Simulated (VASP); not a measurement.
Write the native input for VASP 6.6.1 that does the following.

* Task: single point
* Functional: r2SCAN
* Potentials or basis: VASP PAW PBE potentials, release 64 (Co, O)
* Cutoff: 520 eV
* k mesh: 5 × 10 × 10
* Occupations: fermi-dirac, width 0.05 eV
* Spin: no spin polarisation
* Dipole correction: no
* Further INCAR settings: ALGO = Normal; EDIFF = 1e-06; NBANDS = 23

The system is CoO.

```
Co O
1.0
     0.00000    4.26300    4.26300
     2.13150    0.00000    2.13150
     2.13150    2.13150    0.00000
Co O
2 2
Direct
  0.00000 0.00000 0.00000
  0.50000 0.00000 0.00000
  0.25000 0.50000 0.50000
  0.75000 0.50000 0.50000
```

One way to write it, as run:

POSCAR

```
CoO
1.0
    0.0000000000      4.2630000000      4.2630000000
    2.1315000000      0.0000000000      2.1315000000
    2.1315000000      2.1315000000      0.0000000000
Co O
2 2
Direct
    0.0000000000      0.0000000000      0.0000000000
    0.5000000000      0.0000000000      0.0000000000
    0.2500000000      0.5000000000      0.5000000000
    0.7500000000      0.5000000000      0.5000000000
```

INCAR.step1

```
SYSTEM = CoO
  PREC = Accurate
  ENCUT = 520
  ISMEAR = -1
  SIGMA = 0.05
  LREAL = .False.
  LASPH = .True.
  NELM = 80
  NBANDS = 23
  GGA = PE
  ALGO = Normal
  EDIFF = 1E-4
  LWAVE = .True.
  LCHARG = .False.
```

INCAR.step2

```
SYSTEM = CoO
  PREC = Accurate
  ENCUT = 520
  EDIFF = 1E-6
  ISMEAR = -1
  SIGMA = 0.05
  LREAL = .False.
  LASPH = .True.
  NELM = 80
  ALGO = Normal
  ISIF = 2
  LWAVE = .False.
  LCHARG = .False.
  METAGGA = R2SCAN
  LMIXTAU = .True.
  NBANDS = 23
  ISTART = 1
```

KPOINTS

```
regular mesh
0
Gamma
  5 10 10
  0 0 0
```

Potentials or basis: VASP PAW PBE potentials, release 64 (Co, O).

Command:

```bash
$ cat potpaw_PBE.64/Co/POTCAR potpaw_PBE.64/O/POTCAR > POTCAR
$ cp INCAR.step1 INCAR
$ mpirun -np 1 vasp_std > vasp.out
$ cp INCAR.step2 INCAR
$ mpirun -np 1 vasp_std > vasp.out
```

Results of the run:

The pressure is -25.5 GPa and the band gap on the k mesh is zero (bands 15 and 16 overlap by 1.09 eV).

Caveat: the cell stands under tension; the PAW data sets were made with another functional, which shifts forces and pressure a little; the run has no spin polarisation; semilocal functionals often make such compounds metallic where correlation or magnetic order opens a gap, which also shifts bond lengths.

Wall time 3.9 min on 1 thread of Intel Xeon 8259CL (shared host), peak memory 0.2 GiB.
